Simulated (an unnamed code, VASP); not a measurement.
# One calculation of Mg3SiO, two programs

The input POSCAR:

```
Mg3SiO
1.0
    4.2250593667      0.0000000000      0.0000000000
    0.0000000000      4.2250593667      0.0000000000
    0.0000000000      0.0000000000      4.2250593667
Si O Mg
1 1 3
Direct
    0.0000000000      0.0000000000      0.0000000000
    0.5000000000      0.5000000000      0.5000000000
    0.5000000000      0.5000000000      0.0000000000
    0.5000000000      0.0000000000      0.5000000000
    0.0000000000      0.5000000000      0.5000000000
```

The input INCAR.step1:

```
ALGO = Normal
EDIFF = 1E-5
ENCUT = 920
GGA = PE
GGA_COMPAT = False
ISMEAR = -1
LASPH = True
LCHARG = False
LREAL = False
LWAVE = True
NBANDS = 28
NELM = 120
PREC = Accurate
SIGMA = 0.02
```

File INCAR.step2:

```
ALGO = Normal
EDIFF = 1E-6
ENCUT = 920
GGA_COMPAT = False
ISIF = 2
ISMEAR = -1
ISTART = 1
LASPH = True
LCHARG = False
LMIXTAU = True
LREAL = False
LWAVE = False
METAGGA = R2SCAN
NBANDS = 28
NELM = 120
PREC = Accurate
SIGMA = 0.02
```

Contents of KPOINTS:

```
k-points
0
Gamma
  6 6 6
```

Input for the unnamed code:

```yaml
crystal:
  lattice:
    - [4.2250593667, 0.0, 0.0]
    - [0.0, 4.2250593667, 0.0]
    - [0.0, 0.0, 4.2250593667]
  atoms:
    - { symbol: Si, position: [0.0, 0.0, 0.0] }
    - { symbol: O, position: [0.5, 0.5, 0.5] }
    - { symbol: Mg, position: [0.5, 0.5, 0.0] }
    - { symbol: Mg, position: [0.5, 0.0, 0.5] }
    - { symbol: Mg, position: [0.0, 0.5, 0.5] }
kpoints:
  mp_grid: { grid: [6, 6, 6] }
hamiltonian:
  xc: r2scan
scf:
  occupations: { method: fermi_dirac, width: 0.02 }
  n_extra_bands: 5
output:
  forces: true
  stress: true
  eigenvalues: true
```

Alike in both runs: task single point; functional r2SCAN; k mesh 6 × 6 × 6; occupations fermi-dirac, width 0.02 eV; no spin polarisation.

|  | VASP | unnamed code |
| --- | --- | --- |
| version | VASP 6.6.1 | unnamed code |
| potentials or method | VASP PAW PBE potentials, release 64 (Si, O, Mg_sv) | plane waves, PAW |
| plane-wave cutoff (eV) | 920 | 500 |
| valence electrons in the cell | 40 | 40 |

The unnamed code gave:

- pressure (GPa): -2.5

Problem. What did VASP give for the same quantities?

Solution. Pressure (GPa): -2.3.

VASP's potentials were made for PBE, not for r2SCAN.

How long it took:

- unnamed code: 2.8 s of wall time on 2 threads of an Arm Neoverse V2, started by `dft run input.yaml --threads 2 --pin off --max-ram 3686MiB --backend cpu --events-out ev --progress --plain --runs-dir out`.

Each time is that of a single run on a host shared with other jobs, which can slow it. A run may also have computed things that aren't shown. The unnamed code was a development build. These times show the scale of the cost.
